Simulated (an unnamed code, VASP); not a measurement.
## Two plane-wave programs on InSb3

```xyz
4
Lattice="0.0000 3.6621 3.5522 3.6621 0.0000 3.5522 3.6621 3.6621 0.0000" Properties=species:S:1:pos:R:3 pbc="T T T"
In    0.0000    0.0000    0.0000
Sb    1.8310    1.8310    1.7761
Sb    5.4931    5.4931    5.3283
Sb    3.6621    3.6621    3.5522
```

Change from the starting cell: strain -0.0300 x Voigt [0, 0, 1, 0, 0, 0], atoms carried along.

Alike in both runs: task single point; functional PBEsol; dispersion D3(BJ); k mesh 12 × 12 × 12; occupations gaussian, width 0.15 eV; no spin polarisation.

|  | VASP | unnamed code |
| --- | --- | --- |
| version | VASP 6.6.1 | unnamed code |
| potentials or method | VASP PAW PBE potentials, release 64 (In_d, Sb) | scalar-relativistic, plane waves, PAW |
| plane-wave cutoff (eV) | 520 | 420 |
| valence electrons in the cell | 28 | 58 |

```csv
,VASP,unnamed code,unnamed code less VASP
gap on the k mesh at the Fermi level (eV),none,none,-
pressure (GPa),2.8,2.7,-0.06
"traceless stress, the component that is largest in VASP (GPa)",0.35,0.35,-0.001
```

VASP's potentials were made for PBE, not for PBEsol. A gap of «none» marks a metal or a gap that the smearing closes. VASP's potentials hold 28 valence electrons a cell and the unnamed code's 58, so a difference there can come from the potentials and not from the codes.

Spin-orbit coupling is off throughout.

Cost of the runs:

- unnamed code: 8.9 s of wall time on 1 thread of an AMD EPYC 9R45 (Zen 5), started by `dft run input.yaml --threads 1 --pin off --max-ram 2560MiB --backend cpu --events-out ev --progress --plain --runs-dir out`.

Each time is that of a single run on a shared host, so it is rough. A time includes anything else that the run computed. The unnamed code was a development build.
